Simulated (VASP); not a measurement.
# Mg3BiSb (P3m1) in VASP: a series of runs, part 2 of 2

VASP 6.6.1. The steps go on from the part before.

**4. Single point, r2SCAN (25.40 Å³/atom)**

This run uses another cell than the first one, of 25.40 Å³/atom.

Contents of POSCAR:

```
Mg3BiSb
1.0
    4.5218784723      0.0000000000      0.0000000000
   -2.2609392362      3.9160616298      0.0000000000
    0.0000000000      0.0000000000      7.1725750091
Mg Sb Bi
3 1 1
Direct
    0.0000000000      0.0000000000      0.0049908370
    0.3333333333      0.6666666667      0.3643664175
    0.6666666667      0.3333333333      0.6270938858
    0.6666666667      0.3333333333      0.2280596406
    0.3333333333      0.6666666667      0.7754892191
```

Contents of INCAR.step1:

```
SYSTEM = Mg3BiSb
  PREC = Accurate
  ENCUT = 520
  ISMEAR = -1
  SIGMA = 0.02
  LREAL = .False.
  LASPH = .True.
  NELM = 60
  NBANDS = 21
  GGA = PE
  ALGO = Normal
  EDIFF = 1E-4
  LWAVE = .True.
  LCHARG = .False.
```

Contents of INCAR.step2:

```
SYSTEM = Mg3BiSb
  PREC = Accurate
  ENCUT = 520
  EDIFF = 1E-6
  ISMEAR = -1
  SIGMA = 0.02
  LREAL = .False.
  LASPH = .True.
  NELM = 60
  ALGO = Normal
  ISIF = 2
  LWAVE = .False.
  LCHARG = .False.
  METAGGA = R2SCAN
  LMIXTAU = .True.
  NBANDS = 21
  ISTART = 1
```

Contents of KPOINTS:

```
regular mesh
0
Gamma
  6 6 4
  0 0 0
```

Launch:

```
$ cat potpaw_PBE.64/Mg/POTCAR potpaw_PBE.64/Sb/POTCAR potpaw_PBE.64/Bi_d/POTCAR > POTCAR
$ cp INCAR.step1 INCAR
$ mpirun -np 1 vasp_std > vasp.out
$ cp INCAR.step2 INCAR
$ mpirun -np 1 vasp_std > vasp.out
```

It took 4.7 min on 1 thread of Oxide Virtual Turin-like, shared host; peak memory 0.28 GiB.

It converged, with:

```yaml
Free_energy: -98.5530 eV
Pressure: 3.1 GPa
Largest_force: 0.170 eV/Å
Band_gap_on_the_k_mesh: 0.47 eV (least direct gap 1.28 eV)
```

Forces on the atoms (eV/Å):
```
Mg   0.000  0.000 -0.014
Mg   0.000  0.000  0.029
Mg   0.000  0.000  0.020
Sb   0.000  0.000 -0.170
Bi   0.000  0.000  0.135
```

Stress tensor (GPa, compression positive):
```
3.10 0.00 0.00
0.00 3.10 0.00
0.00 0.00 2.99
```

Levels at points of the mesh, in eV from the valence-band top:
```csv
k point,band 11,band 12,band 13,band 14,band 15,band 16
"(0.00, 0.00, 0.00)",-0.35,-0.35,0.00,1.28,1.73,3.43
"(0.50, 0.00, 0.00)",-2.57,-2.36,-0.97,0.72,2.29,2.48
"(0.00, 0.00, 0.50)",-1.05,-0.60,-0.60,2.08,2.31,3.04
"(0.50, 0.00, 0.50)",-1.90,-1.73,-1.67,0.84,1.46,2.15
```

Caveat: the cell stands under pressure; the PAW data sets were made with another functional, which shifts forces and pressure a little; spin-orbit coupling is left out, which moves the levels of the heavy elements.

**5. Single point, r2SCAN (26.21 Å³/atom)**

This run uses another cell than the first one, of 26.21 Å³/atom.

POSCAR: that of step 4 with these lines changed.

```diff
@@ -2,5 +2,5 @@
 1.0
-    4.5218784723      0.0000000000      0.0000000000
-   -2.2609392362      3.9160616298      0.0000000000
-    0.0000000000      0.0000000000      7.1725750091
+    4.5694806912      0.0000000000      0.0000000000
+   -2.2847403456      3.9572863607      0.0000000000
+    0.0000000000      0.0000000000      7.2480813473
 Mg Sb Bi
```

Contents of INCAR.step1:

```
ALGO = Normal ; EDIFF = 1E-4
ENCUT = 520 ; GGA = PE
ISMEAR = -1 ; LASPH = True
LCHARG = False ; LREAL = False
LWAVE = True ; NBANDS = 21
NELM = 100 ; PREC = Accurate
SIGMA = 0.02
```

Contents of INCAR.step2:

```
ALGO = Normal ; EDIFF = 1E-6
ENCUT = 520 ; ISIF = 2
ISMEAR = -1 ; ISTART = 1
LASPH = True ; LCHARG = False
LMIXTAU = True ; LREAL = False
LWAVE = False ; METAGGA = R2SCAN
NBANDS = 21 ; NELM = 100
PREC = Accurate ; SIGMA = 0.02
```

Contents of KPOINTS:

```
k-points
0
Gamma
  6 6 4
```

Launch:

```
$ cat potpaw_PBE.64/Mg/POTCAR potpaw_PBE.64/Sb/POTCAR potpaw_PBE.64/Bi_d/POTCAR > POTCAR
$ cp INCAR.step1 INCAR
$ mpirun -np 1 vasp_std > vasp.out
$ cp INCAR.step2 INCAR
$ mpirun -np 1 vasp_std > vasp.out
```

Wall time 7.1 min (1 thread of Oxide Virtual Turin-like, shared host); peak memory 0.28 GiB.

Results (log left out):

| Property | Result |
| --- | --- |
| Free energy | -98.6087 eV |
| Pressure | 1.3 GPa |
| Largest force | 0.087 eV/Å |
| Band gap on the k mesh | 0.50 eV (least direct gap 1.15 eV) |

Forces in eV/Å, atoms in the order of the input:
```
Mg   0.000  0.000 -0.013
Mg   0.000  0.000  0.021
Mg   0.000  0.000  0.017
Sb   0.000  0.000 -0.087
Bi   0.000  0.000  0.062
```

Levels at points of the mesh, in eV from the valence-band top:
| k point | band 11 | band 12 | band 13 | band 14 | band 15 | band 16 |
| --- | --- | --- | --- | --- | --- | --- |
| (0.00, 0.00, 0.00) | -0.34 | -0.34 | 0.00 | 1.15 | 1.64 | 3.41 |
| (0.50, 0.00, 0.00) | -2.48 | -2.27 | -0.93 | 0.72 | 2.25 | 2.48 |
| (0.00, 0.00, 0.50) | -1.02 | -0.57 | -0.57 | 2.02 | 2.20 | 3.03 |
| (0.50, 0.00, 0.50) | -1.84 | -1.66 | -1.60 | 0.79 | 1.49 | 2.12 |

Caveat: the PAW data sets were made with another functional, which shifts forces and pressure a little; spin-orbit coupling is left out, which moves the levels of the heavy elements.

**6. Single point, r2SCAN**

This run uses another cell than the first one, of 27.02 Å³/atom.

POSCAR: that of step 5 with these lines changed.

```diff
@@ -2,5 +2,5 @@
 1.0
-    4.5694806912      0.0000000000      0.0000000000
-   -2.2847403456      3.9572863607      0.0000000000
-    0.0000000000      0.0000000000      7.2480813473
+    4.6161112659      0.0000000000      0.0000000000
+   -2.3080556330      3.9976696229      0.0000000000
+    0.0000000000      0.0000000000      7.3220464697
 Mg Sb Bi
```

Contents of INCAR.step1:

```
SYSTEM = Mg3BiSb
PREC     = Accurate       ! precision mode
ENCUT    = 520            ! plane-wave cutoff, eV
ISMEAR   = -1             ! smearing method
SIGMA    = 0.02           ! smearing width, eV
LREAL    = .False.        ! projectors in reciprocal space
LASPH    = .True.         ! aspherical terms in the spheres
NELM     = 60             ! most SCF steps
NBANDS   = 21             ! bands
GGA      = PE             ! functional
ALGO     = Normal         ! electronic algorithm
EDIFF    = 1E-4           ! SCF threshold, eV
LWAVE    = .True.         ! write WAVECAR
LCHARG   = .False.        ! write CHGCAR
```

Contents of INCAR.step2:

```
SYSTEM = Mg3BiSb
PREC     = Accurate       ! precision mode
ENCUT    = 520            ! plane-wave cutoff, eV
EDIFF    = 1E-6           ! SCF threshold, eV
ISMEAR   = -1             ! smearing method
SIGMA    = 0.02           ! smearing width, eV
LREAL    = .False.        ! projectors in reciprocal space
LASPH    = .True.         ! aspherical terms in the spheres
NELM     = 60             ! most SCF steps
ALGO     = Normal         ! electronic algorithm
ISIF     = 2              ! what is computed and relaxed
LWAVE    = .False.        ! write WAVECAR
LCHARG   = .False.        ! write CHGCAR
METAGGA  = R2SCAN         ! meta-GGA
LMIXTAU  = .True.       
NBANDS   = 21             ! bands
ISTART   = 1
```

Contents of KPOINTS:

```
regular mesh
0
Gamma
  6 6 4
  0 0 0
```

Potentials or basis: VASP PAW PBE potentials, release 64 (Mg, Sb, Bi_d).

Launch:

```
$ cat potpaw_PBE.64/Mg/POTCAR potpaw_PBE.64/Sb/POTCAR potpaw_PBE.64/Bi_d/POTCAR > POTCAR
$ cp INCAR.step1 INCAR
$ mpirun -np 1 vasp_std > vasp.out
$ cp INCAR.step2 INCAR
$ mpirun -np 1 vasp_std > vasp.out
```

Run time: 7.1 min. Hardware: 1 thread of Oxide Virtual Turin-like, shared host; peak memory 0.29 GiB.

It converged, with:

* Free energy: -98.6241 eV
* Pressure: -0.1 GPa
* Largest force: 0.016 eV/Å
* Band gap on the k mesh: 0.54 eV (least direct gap 1.01 eV)

Forces on the atoms (eV/Å):
```
Mg   0.000  0.000 -0.012
Mg   0.000  0.000  0.016
Mg   0.000  0.000  0.013
Sb   0.000  0.000 -0.011
Bi   0.000  0.000 -0.005
```

Levels at points of the mesh, in eV from the valence-band top:
```csv
k point,band 11,band 12,band 13,band 14,band 15,band 16
"(0.00, 0.00, 0.00)",-0.32,-0.32,0.00,1.01,1.56,3.40
"(0.50, 0.00, 0.00)",-2.40,-2.20,-0.89,0.71,2.20,2.48
"(0.00, 0.00, 0.50)",-0.98,-0.54,-0.54,1.96,2.10,3.02
"(0.50, 0.00, 0.50)",-1.80,-1.60,-1.54,0.75,1.51,2.09
```

Caveat: the PAW data sets were made with another functional, which shifts forces and pressure a little; spin-orbit coupling is left out, which moves the levels of the heavy elements.

**7. Summary**

```csv
level,cell,gap on the mesh (eV),pressure (GPa),largest force (eV/Å)
PBE,"a = 4.700, b = 4.700, c = 7.422 Å, angles 90.0, 90.0, 120.0°, 5 atoms, atomic positions A",0.17,-1.2,0.06
PBE,"a = 4.745, b = 4.745, c = 7.494 Å, angles 90.0, 90.0, 120.0°, 5 atoms, atomic positions A",0.18,-2.2,0.10
r2SCAN,"a = 4.522, b = 4.522, c = 7.173 Å, angles 90.0, 90.0, 120.0°, 5 atoms, atomic positions B",0.47,3.1,0.17
r2SCAN,"a = 4.569, b = 4.569, c = 7.248 Å, angles 90.0, 90.0, 120.0°, 5 atoms, atomic positions B",0.50,1.3,0.09
r2SCAN,"a = 4.616, b = 4.616, c = 7.322 Å, angles 90.0, 90.0, 120.0°, 5 atoms, atomic positions B",0.54,-0.1,0.02
```

Alike in all rows: task single point; potentials or basis VASP PAW PBE potentials, release 64 (Mg, Sb, Bi_d); no spin polarisation; k mesh 6 × 6 × 4; cutoff (eV) 520; smearing fermi-dirac 0.02 eV.

Caveats: spin-orbit coupling is left out, which moves the levels of the heavy elements; the PAW data sets were made with another functional, which shifts forces and pressure a little (at least some runs); the cell stands under pressure (at least some runs).

Absolute energies hang on the potentials; compare differences alone.
